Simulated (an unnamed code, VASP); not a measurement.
Be in VASP and in the unnamed code

The input INCAR:

```
PREC     = Accurate       # precision mode
ENCUT    = 520            # plane-wave cutoff, eV
EDIFF    = 1E-6           # SCF threshold, eV
ISMEAR   = 0              # smearing method
SIGMA    = 0.15           # smearing width, eV
LREAL    = F              # projectors in reciprocal space
LASPH    = T              # aspherical terms in the spheres
NELM     = 80             # most SCF steps
ALGO     = Normal         # electronic algorithm
ISIF     = 2              # what is computed and relaxed
LWAVE    = F              # write WAVECAR
LCHARG   = F              # write CHGCAR
GGA      = PS             # functional
NBANDS   = 9              # bands
```

File KPOINTS:

```
Automatic mesh
0
Gamma
  24 24 14
```

File POSCAR:

```
Be
1.0
    2.2995019849      0.0000000000      0.0000000000
   -1.1497509925      1.9914271350      0.0000000000
    0.0000000000      0.0000000000      3.7089270000
Be
2
Direct
    0.3333333333      0.6666666667      0.2500000000
    0.6666666667      0.3333333333      0.7500000000
```

Input for the unnamed code:

```yaml
crystal:
  lattice:
    - [2.2995019849, 0.0, 0.0]
    - [-1.1497509925, 1.991427135, 0.0]
    - [0.0, 0.0, 3.708927]
  atoms:
    - { symbol: Be, position: [0.3333333333, 0.6666666667, 0.25] }
    - { symbol: Be, position: [0.6666666667, 0.3333333333, 0.75] }
basis:
  ecutwfc: 420
kpoints:
  mp_grid: { grid: [24, 24, 14] }
hamiltonian:
  xc: pbesol
scf:
  occupations: { method: gaussian, width: 0.15 }
output:
  forces: true
  stress: true
  eigenvalues: true
```

Change from the starting cell: strain +0.000 along x and y, +0.030 along z, atoms carried along.

Alike in both runs: task single point; functional PBEsol; k mesh 24 × 24 × 14; occupations gaussian, width 0.15 eV; no spin polarisation.

|  | VASP | unnamed code |
| --- | --- | --- |
| version | VASP 6.6.1 | unnamed code |
| potentials or method | VASP PAW PBE potentials, release 64 (Be) | scalar-relativistic, plane waves, PAW |
| plane-wave cutoff (eV) | 520 | 420 |
| valence electrons in the cell | 4 | 4 |

|  | VASP | unnamed code | unnamed code less VASP |
| --- | --- | --- | --- |
| gap on the k mesh at the Fermi level (eV) | none | none | - |
| pressure (GPa) | -8.6 | -8.9 | -0.30 |
| traceless stress, the component that is largest in VASP (GPa) | -5.62 | -5.65 | -0.026 |

VASP's potentials were made for PBE, not for PBEsol. A gap of «none» marks a metal or a gap that the smearing closes.

Cost of the runs:

- unnamed code: 3.5 s of wall time on 1 thread of an Arm Neoverse V1, started by `dft run input.yaml --threads 1 --pin off --max-ram 2560MiB --backend cpu --events-out ev --progress --plain --runs-dir out`.

Each run was timed once on a host shared with other jobs, which can slow it. A time includes anything else that the run computed. The unnamed code was a development build. These times show the scale of the cost.
